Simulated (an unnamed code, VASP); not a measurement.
**Two plane-wave programs on Ga2O**

```xyz
3
Lattice="2.3015 -2.7168 0.0000 2.3015 2.7168 0.0000 0.0000 0.0000 3.5593" Properties=species:S:1:pos:R:3 pbc="T T T"
Ga    0.0000    0.0000    0.0000
Ga    2.3015    0.0000    0.0000
O     2.3015    0.0000    1.7797
```

Alike in both runs: task relaxation of cell and atoms; functional PBE; k mesh 6 × 6 × 6; occupations gaussian, width 0.1 eV; no spin polarisation.

|  | VASP | unnamed code |
| --- | --- | --- |
| version | VASP 6.6.1 | unnamed code |
| potentials or method | VASP PAW PBE potentials, release 64 (Ga_d, O), cutoff 600 eV | scalar-relativistic, plane waves, PAW |
| valence electrons in the cell | 32 | 32 |

The unnamed code gave:

- gap on the k mesh at the Fermi level, each at its own relaxed structure (eV): none
- relaxed volume (Å³/atom): 18.90
- relaxed length of the cell vector where the two differ most in proportion (Å): 3.871

Task: What did VASP give for the same quantities?

Result: gap on the k mesh at the Fermi level, each at its own relaxed structure (eV): none; relaxed volume (Å³/atom): 18.82; relaxed length of the cell vector where the two differ most in proportion (Å): 3.860.

A gap of «none» marks a metal or a gap that the smearing closes.

Noted on VASP's run: the volume moved by over 15 %.

Cost of the runs:

- unnamed code: 8.3 s of wall time on 1 thread of an AMD EPYC 9R45 (Zen 5), started by `dft run input.yaml --threads 1 --pin off --max-ram 2560MiB --backend cpu --events-out ev --progress --plain --runs-dir out`.

Each run was timed once on a host shared with other jobs, which can slow it. The unnamed code's time covers its whole relaxation, of 9 steps. The unnamed code was a development build.
